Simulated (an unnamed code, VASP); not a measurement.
**C in VASP and in the unnamed code**

```
C
1.0
     0.00000    2.18695    3.16697
     1.26261    0.00000    3.16697
     1.26261    2.18695    0.00000
C
2
Cartesian
  1.2626 0.7290 3.1670
  1.2626 3.6449 3.1670
```

Alike in both runs: task single point; functional PBEsol; k mesh 14 × 14 × 14; occupations gaussian, width 0.05 eV; non-collinear spin, spin-orbit coupling.

|  | VASP | unnamed code |
| --- | --- | --- |
| version | VASP 6.6.1 | unnamed code |
| potentials or method | VASP PAW PBE potentials, release 64 (C) | scalar-relativistic, plane waves, PAW |
| plane-wave cutoff (eV) | 600 | 420 |
| valence electrons in the cell | 8 | 8 |

The unnamed code gave:

* pressure (GPa): -19.9
* traceless stress, the component that is largest in VASP (GPa): 24.48
* rms of the force components (eV/Å): 0.017

Task: What did VASP give for the same quantities?

Result: Pressure (GPa): -19.7; traceless stress, the component that is largest in VASP (GPa): 23.97; rms of the force components (eV/Å): 0.017.

VASP's potentials were made for PBE, not for PBEsol. Atom by atom the forces differ by 0.000 eV/Å (rms over components). With one functional, cell and mesh, what is left measures potentials, basis and numerics.

Cost of the runs:

- unnamed code: 32 s of wall time on 1 thread of an Intel Xeon at 2.5 GHz (Skylake/Cascade Lake), started by `dft run input.yaml --threads 1 --pin off --max-ram 2560MiB --backend cpu --events-out ev --progress --plain --runs-dir out`.

Each time is that of a single run on a host shared with other jobs, which can slow it. A run may also have computed things that aren't shown. The unnamed code was a development build. These times show the scale of the cost.
